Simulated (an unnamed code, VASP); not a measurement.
# One calculation of AlN, two programs

POSCAR

```
AlN
1.0
    3.1066653383      0.0000000000      0.0000000000
   -1.5533326691      2.6904511040      0.0000000000
    0.0000000000      0.0000000000      4.9784048429
Al N
2 2
Direct
    0.2609084097      0.6666666667     -0.0886974966
    0.6666666667      0.3333333333      0.5016929024
    0.3333333333      0.6666666667      0.3833070976
    0.6666666667      0.3333333333      0.8833070976
```

Contents of INCAR.step1:

```
SYSTEM = AlN
PREC = Accurate
ENCUT = 520
ISMEAR = 0
SIGMA = 0.05
LREAL = .False.
LASPH = .True.
NELM = 80
NBANDS = 16
GGA = PE
ALGO = Normal
EDIFF = 1E-4
LWAVE = .True.
LCHARG = .False.
```

The input INCAR.step2:

```
SYSTEM = AlN
PREC = Accurate
ENCUT = 520
EDIFF = 1E-6
ISMEAR = 0
SIGMA = 0.05
LREAL = .False.
LASPH = .True.
NELM = 80
ALGO = Normal
ISIF = 2
LWAVE = .False.
LCHARG = .False.
METAGGA = R2SCAN
LMIXTAU = .True.
NBANDS = 16
ISTART = 1
```

Contents of KPOINTS:

```
regular mesh
0
Gamma
  12 12 6
  0 0 0
```

Input for the unnamed code:

```yaml
crystal:
  lattice:
    - [3.1066653383, 0.0, 0.0]
    - [-1.5533326691, 2.690451104, 0.0]
    - [0.0, 0.0, 4.9784048429]
  atoms:
    - { symbol: Al, position: [0.2609084097, 0.6666666667, -0.0886974966] }
    - { symbol: Al, position: [0.6666666667, 0.3333333333, 0.5016929024] }
    - { symbol: "N", position: [0.3333333333, 0.6666666667, 0.3833070976] }
    - { symbol: "N", position: [0.6666666667, 0.3333333333, 0.8833070976] }
basis:
  ecutwfc: 500
kpoints:
  mp_grid: { grid: [12, 12, 6] }
hamiltonian:
  xc: r2scan
scf:
  occupations: { method: gaussian, width: 0.05 }
output:
  forces: true
  stress: true
  eigenvalues: true
```

Alike in both runs: task single point; functional r2SCAN; k mesh 12 × 12 × 6; occupations gaussian, width 0.05 eV; no spin polarisation.

```csv
,VASP,unnamed code
version,VASP 6.6.1,unnamed code
potentials or method,"VASP PAW PBE potentials, release 64 (Al, N)","scalar-relativistic, plane waves, PAW"
plane-wave cutoff (eV),520,500
valence electrons in the cell,16,16
```

VASP gave:

- gap on the k mesh at the Fermi level (eV): 3.70
- least direct gap on the mesh (eV): 3.70
- pressure (GPa): 12.4
- traceless stress, the component that is largest in VASP (GPa): 20.52
- rms of the force components (eV/Å): 3.314

Problem. What did the unnamed code give for the same quantities?

Solution. gap on the k mesh at the Fermi level (eV): 3.68; least direct gap on the mesh (eV): 3.68; pressure (GPa): 12.6; traceless stress, the component that is largest in VASP (GPa): 20.11; rms of the force components (eV/Å): 3.268.

VASP's potentials were made for PBE, not for r2SCAN. Atom by atom the forces differ by 0.052 eV/Å (rms over components).

How long it took:

|  | unnamed code | VASP |
| --- | --- | --- |
| wall time | 23 s | not given |
| run on | 2 threads | 1 core |
| processor | Arm Neoverse V2 | Intel Xeon 8259CL |
| launch command | `dft run input.yaml --threads 2 --pin off --max-ram 5120MiB --backend cpu --events-out ev --progress --plain --runs-dir out` | `mpirun -np 1 vasp_std > vasp.out` |

Each run was timed once on a host shared with other jobs, which can slow it. A time includes anything else that the run computed. The unnamed code was a development build. These times show the scale of the cost.
